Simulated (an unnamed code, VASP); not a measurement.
**Os in VASP and in the unnamed code**

```xyz
1
Lattice="-1.5357 1.5357 1.5357 1.5357 -1.5357 1.5357 1.5357 1.5357 -1.5357" Properties=species:S:1:pos:R:3 pbc="T T T"
Os    0.0000    0.0000    0.0000
```

Alike in both runs: task single point; functional r2SCAN; k mesh 16 × 16 × 16; occupations fermi-dirac, width 0.1 eV; no spin polarisation.

|  | VASP | unnamed code |
| --- | --- | --- |
| version | VASP 6.6.1 | unnamed code |
| potentials or method | VASP PAW PBE potentials, release 64 (Os) | plane waves (500 eV) with PAW, scalar-relativistic |
| plane-wave cutoff (eV) | 520 | 500 |
| valence electrons in the cell | 8 | 16 |

The unnamed code gave:

```
pressure (GPa) : 0.1
```

Question: Which values does VASP return?

Answer: Pressure (GPa): 1.3.

VASP's potentials were made for PBE, not for r2SCAN. VASP's potentials hold 8 valence electrons a cell and the unnamed code's 16, so a difference there can come from the potentials and not from the codes.

Spin-orbit coupling is off throughout.

Run times:

- unnamed code: 4.8 s of wall time on 1 thread of an Intel Xeon Platinum 8259CL (Skylake/Cascade Lake), started by `dft run input.yaml --threads 1 --pin off --max-ram 3584MiB --backend cpu --events-out ev --progress --plain --runs-dir out`.

Each run was timed once on a host shared with other jobs, which can slow it. A run may also have computed things that aren't shown. The unnamed code was a development build.
